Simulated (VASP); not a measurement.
Crystal: HfPbO3.

```
Pb Hf O
1.0
     4.13200    0.00000    0.00000
     0.00000    4.13200    0.00000
     0.00000    0.00000    4.13200
Pb Hf O
1 1 3
Direct
  0.00000 0.00000 0.00000
  0.50000 0.50000 0.50000
  0.50000 0.50000 0.00000
  0.50000 0.00000 0.50000
  0.00000 0.50000 0.50000
```

Base run:

```yaml
Program: VASP 6.6.1
Functional: PBEsol
Potentials_or_basis: VASP PAW PBE potentials, release 64 (Pb_d, Hf_pv, O)
Cutoff: 600 eV
k_mesh: 4 × 4 × 4
Occupations: gaussian, width 0.5 eV
Spin: no spin polarisation
```

Its results: band gap on the k mesh 2.36 eV (least direct gap 2.38 eV); pressure -3.2 GPa.

**Question.** After a change of settings the same cell gave: band gap on the k mesh 2.93 eV; pressure -1.9 GPa. Which change was it?
A. functional from PBEsol to r2SCAN; cutoff from 600 eV to 660 eV; occupations from gaussian, width 0.5 eV to gaussian, width 0.01 eV
B. k mesh from 4 × 4 × 4 to 5 × 5 × 5; occupations from gaussian, width 0.5 eV to gaussian, width 0.01 eV
C. occupations from gaussian, width 0.5 eV to methfessel-paxton, width 0.309 eV

**Answer.** A.

Caveats: the PAW data sets were made with another functional, which shifts forces and pressure a little; spin-orbit coupling is left out, which moves the levels of the heavy elements; the cell stands under tension (at least some runs); so wide a smearing shifts energies and pressures (at least some runs).

Wall time of the runs with 5 atoms in the input: PBEsol single point (2 runs), 9.6 to 9.7 s each; r2SCAN single point, 1.9 min. They ran on one MPI rank of Intel Xeon 8481C. Launch command: `mpirun -np 1 vasp_std > vasp.out`. Each time covers all that its run computed. The hosts were shared, so the times are rough.
